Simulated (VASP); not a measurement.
Input of a VASP 6.6.1 run:

File INCAR:

```
SYSTEM = F
ALGO = Normal ; EDIFF = 1E-6
ENCUT = 520 ; GGA = PE
ISIF = 2 ; ISMEAR = -1
LASPH = .True. ; LCHARG = .True.
LELF = .True. ; LREAL = .False.
LVHAR = .True. ; LWAVE = .False.
NBANDS = 14 ; NELM = 100
PREC = Accurate ; SIGMA = 0.05
```

File KPOINTS:

```
k-points
0
Gamma
  16 16 16
  0 0 0
```

POSCAR

```
F
1.0
    0.0000000000      2.4041430080      2.4041430080
    2.4041430080      0.0000000000      2.4041430080
    2.4041430080      2.4041430080      0.0000000000
F
2
Direct
    0.0000000000      0.0000000000      0.0000000000
    0.2500000000      0.2500000000      0.2500000000
```

Potentials or basis: VASP PAW PBE potentials, release 64 (F).

Command:

```bash
$ cat potpaw_PBE.64/F/POTCAR > POTCAR
$ mpirun -np 1 vasp_std > vasp.out
```

Q: Predict the pressure.

A: 1.2 GPa.

Q: Estimate the band gap on the k mesh.

A: Zero (band 7 reaches -4.35 eV, above the bottom of band 8 at -5.38 eV).

Time and hardware: the PBE single point behind this (2 atoms in its input) took 44 s (wall time) on one MPI rank of AMD EPYC 7R43 (Zen 3). The host was shared with other jobs, which can slow a run.
